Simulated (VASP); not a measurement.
# Fe3Co (P4/mmm) in VASP: single point with PBEsol

Aim: the single point of Fe3Co with PBEsol.

Program: VASP 6.6.1. These are calculated values, not measurements. Logs are shortened: lines on timing, memory, paths and dates and some standing lists are left out, and cuts for length are marked.

**1. The cell of the first run**

The structure is tetragonal, space group P4/mmm (No. 123). Conventional cell: a = 3.969 Å, b = 3.969 Å, c = 2.790 Å, α = 90.00°, β = 90.00°, γ = 90.00°. Fe (site symmetry 4/mmm) has 10 Fe at 2.43 to 2.79 Å and 4 Co at 2.81 Å within 3.2 Å. Within 3.2 Å of Fe (site symmetry mmm) lie 10 Fe at 2.43 to 2.81 Å and 4 Co at 2.43 Å. Within 3.2 Å of Co (site symmetry 4/mmm) lie 12 Fe at 2.43 to 2.81 Å and 2 Co at 2.79 Å.

**2. Single point, PBEsol, collinear spin, ferromagnetic start**

The input, INCAR:

```
SYSTEM = Fe3Co
ALGO = Normal
EDIFF = 1E-6
ENCUT = 520
GGA = PS
ISIF = 2
ISMEAR = 0
ISPIN = 2
LASPH = .TRUE.
LCHARG = .FALSE.
LMAXMIX = 4
LORBIT = 11
LREAL = .FALSE.
LWAVE = .FALSE.
MAGMOM = 2.63 2.9 2.9 2
NBANDS = 28
NELM = 150
PREC = Accurate
SIGMA = 0.1
```

The input, KPOINTS:

```
k-points
0
G
  10 10 14
  0 0 0
```

The input, POSCAR:

```
Fe3Co
1.0
    3.9687030219      0.0000000000      0.0000000000
    0.0000000000      3.9687030219      0.0000000000
    0.0000000000      0.0000000000      2.7904881959
Fe Co
3 1
Direct
    0.5000000000      0.5000000000      0.0000000000
    0.5000000000      0.0000000000      0.5000000000
    0.0000000000      0.5000000000      0.5000000000
    0.0000000000      0.0000000000      0.0000000000
```

Potentials or basis: VASP PAW PBE potentials, release 64 (Fe, Co).

Command:

```bash
$ cat potpaw_PBE.64/Fe/POTCAR potpaw_PBE.64/Co/POTCAR > POTCAR
$ mpirun -np 1 vasp_std > vasp.out
```

OUTCAR:

```text
SYSTEM = Fe3Co
   EDIFF = 1E-6
   ENCUT = 520
   GGA = PS
   ISIF = 2
   ISMEAR = 0
   ISPIN = 2
   LASPH = .TRUE.
   LORBIT = 11
   LREAL = .FALSE.
   NELM = 150
   PREC = Accurate

 ion  position               nearest neighbor table
   1  0.500  0.500  0.000-   2 2.43   3 2.43   2 2.43   3 2.43   2 2.43   2 2.43   3 2.43   3 2.43
                             4 2.81   4 2.81   4 2.81   4 2.81
   2  0.500  0.000  0.500-   1 2.43   4 2.43   1 2.43   4 2.43   1 2.43   1 2.43   4 2.43   4 2.43
                             3 2.81   3 2.81   3 2.81   3 2.81
   3  0.000  0.500  0.500-   1 2.43   4 2.43   1 2.43   4 2.43   4 2.43   4 2.43   1 2.43   1 2.43
                             2 2.81   2 2.81   2 2.81   2 2.81
   4  0.000  0.000  0.000-   2 2.43   3 2.43   2 2.43   3 2.43   3 2.43   3 2.43   2 2.43   2 2.43
                             1 2.81   1 2.81   1 2.81   1 2.81

  LATTYP: Found a simple tetragonal cell.
 ALAT       =     3.9687030219
 C/A-ratio  =     0.7031234588

  Lattice vectors:

 A1 = (   3.9687030219,   0.0000000000,   0.0000000000)
 A2 = (   0.0000000000,   3.9687030219,   0.0000000000)
 A3 = (   0.0000000000,   0.0000000000,   2.7904881959)

Analysis of symmetry for initial positions (statically):
=====================================================================
 Subroutine PRICEL returns:
 Original cell was already a primitive cell.

 Routine SETGRP: Setting up the symmetry group for a
 simple tetragonal supercell.

 Subroutine GETGRP returns: Found 16 space group operations
 (whereof 16 operations were pure point group operations)
 out of a pool of 16 trial point group operations.

The static configuration has the point symmetry D_4h.

Analysis of symmetry for dynamics (positions and initial velocities):
=====================================================================
 Subroutine PRICEL returns:
 Original cell was already a primitive cell.

 Routine SETGRP: Setting up the symmetry group for a
 simple tetragonal supercell.

 Subroutine GETGRP returns: Found 16 space group operations
 (whereof 16 operations were pure point group operations)
 out of a pool of 16 trial point group operations.

The dynamic configuration has the point symmetry D_4h.

Analysis of structural, dynamic, and magnetic symmetry:
=====================================================================
 Subroutine PRICEL returns:
 Original cell was already a primitive cell.

 Routine SETGRP: Setting up the symmetry group for a
 simple tetragonal supercell.

 Subroutine GETGRP returns: Found 16 space group operations
 (whereof 16 operations were pure point group operations)
 out of a pool of 16 trial point group operations.

The overall configuration has the point symmetry D_4h.

 Subroutine INISYM returns: Found 16 space group operations
 (whereof 16 operations are pure point group operations),
 and found     1 'primitive' translations

----------------------------------------------------------------------------------------

                                     Primitive cell

  volume of cell :      43.9519

  direct lattice vectors                    reciprocal lattice vectors
     3.968703022  0.000000000  0.000000000     0.251971487  0.000000000  0.000000000
     0.000000000  3.968703022  0.000000000     0.000000000  0.251971487  0.000000000
     0.000000000  0.000000000  2.790488196     0.000000000  0.000000000  0.358360233

  length of vectors
     3.968703022  3.968703022  2.790488196     0.251971487  0.251971487  0.358360233

  position of ions in fractional coordinates (direct lattice)
     0.500000000  0.500000000  0.000000000
     0.500000000  0.000000000  0.500000000
     0.000000000  0.500000000  0.500000000
     0.000000000  0.000000000  0.000000000

  ion indices of the primitive-cell ions
   primitive index   ion index
                 1           1
                 2           2
                 3           3
                 4           4

----------------------------------------------------------------------------------------

 KPOINTS: k-points

Automatic generation of k-mesh.
 Grid dimensions read from file:
 generate k-points for:   10   10   14

 Generating k-lattice:

  Cartesian coordinates                     Fractional coordinates (reciprocal lattice)
     0.025197149  0.000000000  0.000000000     0.100000000  0.000000000  0.000000000
     0.000000000  0.025197149  0.000000000     0.000000000  0.100000000  0.000000000
     0.000000000  0.000000000  0.025597159     0.000000000  0.000000000  0.071428571

  Length of vectors
     0.025197149  0.025197149  0.025597159

  Shift w.r.t. Gamma in fractional coordinates (k-lattice)
     0.000000000  0.000000000  0.000000000

 Subroutine IBZKPT returns following result:
 ===========================================

 Found    168 irreducible k-points:

 Following reciprocal coordinates:
            Coordinates               Weight
  0.000000  0.000000  0.000000      1.000000
  0.100000  0.000000  0.000000      4.000000
  0.200000  0.000000  0.000000      4.000000
  0.300000  0.000000  0.000000      4.000000
  0.400000  0.000000  0.000000      4.000000
  0.500000  0.000000  0.000000      2.000000
[... 16 lines left out ...]
  0.100000  0.000000  0.071429      8.000000
  0.200000  0.000000  0.071429      8.000000
 [... further k-points ...]
   k-points           NKPTS =    168   k-points in BZ     NKDIM =    168   number of bands    NBANDS=     28
   number of dos      NEDOS =    301   number of ions     NIONS =      4
   total plane-waves  NPLWV =  21600
   dimension x,y,z NGX =    30 NGY =   30 NGZ =   24
   dimension x,y,z NGXF=    60 NGYF=   60 NGZF=   48
   ions per type =               3   1
   NGX,Y,Z   is equivalent  to a cutoff of  12.57, 12.57, 14.30 a.u.
   NGXF,Y,Z  is equivalent  to a cutoff of  25.13, 25.13, 28.60 a.u.
 SYSTEM =  Fe3Co
   PREC   = accura    normal or accurate (medium, high low for compatibility)
   ISTART =      0    job   : 0-new  1-cont  2-samecut
   ICHARG =      2    charge: 1-file 2-atom 10-const
   ISPIN  =      2    spin polarized calculation?
   LNONCOLLINEAR =      F non collinear calculations
   LSORBIT =      F    spin-orbit coupling
   LASPH  =      T    aspherical Exc in radial PAW
   ENCUT  =  520.0 eV  38.22 Ry    6.18 a.u.   7.38  7.38  5.19*2*pi/ulx,y,z
   NELM   =    150;   NELMIN=  2; NELMDL= -5     # of ELM steps
   EDIFF  = 0.1E-05   stopping-criterion for ELM
   LREAL  =      F    real-space projection
   EDIFFG = 0.1E-04   stopping-criterion for IOM
   NSW    =      0    number of steps for IOM
   IBRION =     -1    ionic relax: 0-MD 1-quasi-New 2-CG
   NFREE  =      0    steps in history (QN), initial steepest desc. (CG)
   ISIF   =      2    stress and relaxation
   ISYM   =      2    0-nonsym 1-usesym 2-fastsym
   POTIM  = 0.5000    time-step for ionic-motion
   TEBEG  =    0.0;   TEEND  =   0.0 temperature during run
   PSTRESS=    0.0 pullay stress
   NELECT =      33.0000    total number of electrons
   NUPDOWN=      -1.0000    fix difference up-down
   EMIN   =  10.00;   EMAX   =-10.00  energy-range for DOS
   EFERMI =   0.00;   METHOD = LEGACY
   ISMEAR =     0;   SIGMA  =   0.10  broadening in eV -4-tet -1-fermi 0-gaus
   EFERMI_NEDOS =   21; number of points for ismear=-14 and -15
   IALGO  =     38    algorithm
   IMIX   =      4    mixing-type and parameters
     AMIX     =   0.40;   BMIX     =  1.00
     AMIX_MAG =   1.60;   BMIX_MAG =  1.00
  volume/ion in A,a.u.               =      10.99        74.15
  Fermi-wavevector in a.u.,A,eV,Ry     =   1.487945  2.811809 30.123050  2.213982
  Thomas-Fermi vector in A             =   2.601042
   LORBIT       =     11    0 simple, 1 ext, 2 COOP (PROOUT), +10 PAW based schemes
   GGA     = PS    functional components
   LHFCALC =     F    Hartree Fock is set to
   AEXX    =    0.0000 exact exchange contribution
   IVDW    =     0    specifies the selected vdW correction
   LEPSILON=     F    determine dielectric tensor
   LRPA    =     F    only Hartree local field effects (RPA)
 spin polarized calculation
 Gauss-broadening in eV      SIGMA  =   0.10
  energy-cutoff  :      520.00
  volume of cell :       43.95
 maximum number of plane-waves:      1210
 NGX is ok and might be reduce to    30

 number of electron      33.0000000 magnetization      10.4300000

 number of electron      33.0000022 magnetization       9.0333418

 Free energy of the ion-electron system (eV)
  ---------------------------------------------------
  ext. energy  EPLUGINS =         0.00000000
  ---------------------------------------------------
  free energy    TOTEN  =       -34.58432762 eV

  energy without entropy =      -34.57232995  energy(sigma->0) =      -34.57832878

 E-fermi :   7.1642     XC(G=0): -13.4688

 val. band max:        7.1632325791   @ k =   0.5000   0.4000   0.0714
 cond. band min:       7.1654342651   @ k =   0.2000   0.1000   0.2143
 fundamental gap:      0.0022016859
 Fermi energy:         7.1642109279

 spin component 1

 k-point     1 :       0.0000    0.0000    0.0000
  band No.  band energies     occupation
      1      -1.8010      1.00000
      2       1.7400      1.00000
      3       1.8568      1.00000
      4       1.9052      1.00000
      5       1.9349      1.00000
      6       3.3766      1.00000
[... 20 lines left out ...]
     27      16.8790      0.00000
     28      17.0974      0.00000

 k-point     2 :       0.1000    0.0000    0.0000
  band No.  band energies     occupation
      1      -1.6953      1.00000
      2       1.7643      1.00000
      3       1.8918      1.00000
      4       1.9521      1.00000
      5       1.9805      1.00000
      6       3.4008      1.00000
[... 20 lines left out ...]
     27      16.6705      0.00000
     28      17.2957      0.00000

 k-point     3 :       0.2000    0.0000    0.0000
  band No.  band energies     occupation
      1      -1.3835      1.00000
      2       1.7548      1.00000
      3       2.0254      1.00000
      4       2.0928      1.00000
      5       2.1176      1.00000
      6       3.4709      1.00000
[... 616 lines left out ...]
      3       1.9663      1.00000
      4       1.9974      1.00000
      5       2.0330      1.00000
      6       3.3889      1.00000
[... 20 lines left out ...]
     27      16.6891      0.00000
     28      16.9339      0.00000

 k-point    24 :       0.2000    0.0000    0.0714
  band No.  band energies     occupation
      1      -1.2778      1.00000
      2       1.8353      1.00000
      3       2.0909      1.00000
      4       2.1342      1.00000
      5       2.1750      1.00000
      6       3.4569      1.00000
[... 20 lines left out ...]
     27      16.4339      0.00000
     28      17.1434      0.00000

 [... further k-points ...]

 spin component 2

 k-point     1 :       0.0000    0.0000    0.0000
  band No.  band energies     occupation
      1      -1.5410      1.00000
      2       3.1348      1.00000
      3       3.1561      1.00000
      4       3.7036      1.00000
      5       3.7252      1.00000
      6       5.1520      1.00000
[... 20 lines left out ...]
     27      17.2475      0.00000
     28      17.4598      0.00000

 k-point     2 :       0.1000    0.0000    0.0000
  band No.  band energies     occupation
      1      -1.4349      1.00000
      2       3.0889      1.00000
      3       3.2212      1.00000
      4       3.7466      1.00000
      5       3.7732      1.00000
      6       5.1785      1.00000
[... 20 lines left out ...]
     27      17.1173      0.00000
     28      17.6868      0.00000

 k-point     3 :       0.2000    0.0000    0.0000
  band No.  band energies     occupation
      1      -1.1209      1.00000
      2       2.8751      1.00000
      3       3.4304      1.00000
      4       3.8755      1.00000
      5       3.9088      1.00000
      6       5.2546      1.00000
[... 616 lines left out ...]
      3       3.2995      1.00000
      4       3.7993      1.00000
      5       3.8153      1.00000
      6       5.1572      1.00000
[... 20 lines left out ...]
     27      17.1835      0.00000
     28      17.3967      0.00000

 k-point    24 :       0.2000    0.0000    0.0714
  band No.  band energies     occupation
      1      -1.0143      1.00000
      2       2.9635      1.00000
      3       3.5056      1.00000
      4       3.9233      1.00000
      5       3.9536      1.00000
      6       5.2316      1.00000
[... 20 lines left out ...]
     27      17.6002      0.00000
     28      17.7065      0.00000

 [... further k-points ...]
[... 5 lines left out ...]
  --------------------------------------------------------------------------------------
  -------------------------------------------------------------------------------------
  Total       -0.1245031     -0.1245031     -0.1287388      0.0000000      0.0000000      0.0000000
  in kB       -4.5385113     -4.5385113     -4.6929162      0.0000000      0.0000000      0.0000000
  external PRESSURE =      -4.5899796 kB  Pullay stress =       0.0000000 kB

 VOLUME and BASIS-vectors are now :
 -----------------------------------------------------------------------------
  energy-cutoff  :      520.00
  volume of cell :       43.95
      direct lattice vectors                 reciprocal lattice vectors
     3.968703022  0.000000000  0.000000000     0.251971487  0.000000000  0.000000000
     0.000000000  3.968703022  0.000000000     0.000000000  0.251971487  0.000000000
     0.000000000  0.000000000  2.790488196     0.000000000  0.000000000  0.358360233

 POSITION                                       TOTAL-FORCE (eV/Angst)
 -----------------------------------------------------------------------------------
      1.98435      1.98435      0.00000         0.000000      0.000000      0.000000
      1.98435      0.00000      1.39524         0.000000      0.000000      0.000000
      0.00000      1.98435      1.39524         0.000000      0.000000      0.000000
      0.00000      0.00000      0.00000         0.000000      0.000000      0.000000
 -----------------------------------------------------------------------------------
    total drift:                                0.000000      0.000000     -0.000000

  FREE ENERGIE OF THE ION-ELECTRON SYSTEM (eV)
  ---------------------------------------------------
  free  energy   TOTEN  =       -34.5843276239 eV

  energy  without entropy=      -34.5723299460  energy(sigma->0) =      -34.57832878

 total charge

# of ion       s       p       d       tot
------------------------------------------
    1        0.501   0.560   6.296   7.357
    2        0.499   0.571   6.228   7.298
    3        0.499   0.571   6.228   7.298
    4        0.502   0.559   7.258   8.319
--------------------------------------------------
tot          2.001   2.261  26.010  30.271

 magnetization (x)

# of ion       s       p       d       tot
------------------------------------------
    1       -0.009  -0.046   2.298   2.243
    2       -0.009  -0.049   2.576   2.518
    3       -0.009  -0.049   2.576   2.518
    4       -0.019  -0.060   1.791   1.713
--------------------------------------------------
tot         -0.045  -0.204   9.242   8.992
```

Run time: 6.2 min. Hardware: 1 thread of Intel Xeon (Emerald Rapids), shared host; peak memory 0.41 GiB.

What came out:

```yaml
Free_energy: -34.5843 eV
Pressure: -0.5 GPa
Band_gap_on_the_k_mesh: zero (filled and empty bands overlap)
Net_moment: 9.03 μB per cell
Site_moments: Fe +2.24, +2.52 (each value once); Co +1.71 μB
Valence_electrons_inside_the_program's_atomic_spheres: Fe 7.36, 7.30 (each value once); Co 8.32
```

Levels at points of the mesh, in eV from the Fermi level:
Spin up:
```tsv
k point	band 17	band 18	band 19	band 20	band 21	band 22	band 23	band 24	band 25	band 26
(0.00, 0.00, 0.00)	-0.37	-0.37	-0.21	0.14	0.14	0.20	0.20	7.08	7.20	9.71
(0.50, 0.00, 0.00)	-1.51	-1.39	-1.24	-1.13	-0.34	0.17	4.86	4.88	7.48	7.85
(0.50, 0.50, 0.00)	-1.57	-1.47	-1.34	-1.34	-0.24	-0.04	-0.04	-0.04	16.89	16.90
(0.00, 0.00, 0.50)	-1.31	-1.17	-1.15	-1.12	0.03	0.03	8.43	8.45	8.46	8.46
(0.50, 0.00, 0.50)	-1.28	-1.03	-0.87	-0.64	1.83	1.97	2.16	2.24	10.77	10.80
(0.50, 0.50, 0.50)	-0.19	0.07	0.07	0.07	0.19	0.19	0.30	0.31	6.91	7.26
```
Spin down:
```tsv
k point	band 8	band 9	band 10	band 11	band 12	band 13	band 14	band 15	band 16	band 17
(0.00, 0.00, 0.00)	-0.73	-0.66	-0.66	0.36	0.36	0.81	0.89	1.21	1.54	1.75
(0.50, 0.00, 0.00)	-1.31	-1.12	-0.82	-0.76	-0.08	0.28	0.62	0.66	0.68	1.01
(0.50, 0.50, 0.00)	-1.03	-0.95	-0.70	-0.70	-0.07	-0.07	-0.04	-0.04	0.00	0.66
(0.00, 0.00, 0.50)	-2.03	-1.36	-1.01	-0.43	-0.43	-0.09	-0.09	0.46	0.93	1.03
(0.50, 0.00, 0.50)	-1.88	-1.83	-1.46	-1.44	-1.33	0.61	0.88	0.92	1.28	1.36
(0.50, 0.50, 0.50)	-1.81	0.24	0.41	0.41	0.58	0.69	0.71	1.24	1.24	1.63
```

Caveat: the PAW data sets were made with another functional, which shifts forces and pressure a little.
